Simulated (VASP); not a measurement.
Here is a VASP 6.6.1 calculation.

INCAR

```
ALGO = Normal
EDIFF = 1E-6
ENCUT = 520
GGA = PE
ISIF = 2
ISMEAR = 0
LASPH = True
LCHARG = False
LREAL = False
LWAVE = False
NBANDS = 16
NELM = 100
PREC = Accurate
SIGMA = 0.1
```

File KPOINTS:

```
k-points
0
Gamma
  20 20 20
```

File POSCAR:

```
ZrF
1.0
    0.0000000000      2.4624081055      2.4624081055
    2.4624081055      0.0000000000      2.4624081055
    2.4624081055      2.4624081055      0.0000000000
Zr F
1 1
Direct
    0.5000000000      0.5000000000      0.5000000000
    0.0000000000      0.0000000000      0.0000000000
```

Potentials or basis: VASP PAW PBE potentials, release 64 (Zr_sv, F).

The run is started by

```bash
$ cat potpaw_PBE.64/Zr_sv/POTCAR potpaw_PBE.64/F/POTCAR > POTCAR
$ mpirun -np 1 vasp_std > vasp.out
```

**Question.** Predict the band gap on the k mesh.

**Answer.** Zero (an odd number of electrons rules out a gap without spin polarisation).

**Question.** Predict the pressure.

**Answer.** 0.0 GPa.

Caveat: an odd number of electrons without spin polarisation forces a metal; a magnetic or distorted state may lie lower.

Timing: the PBE single point behind this (2 atoms in its input) needed 1.8 min (wall time) on one MPI rank of Intel Xeon 8481C. The host was shared with other jobs.
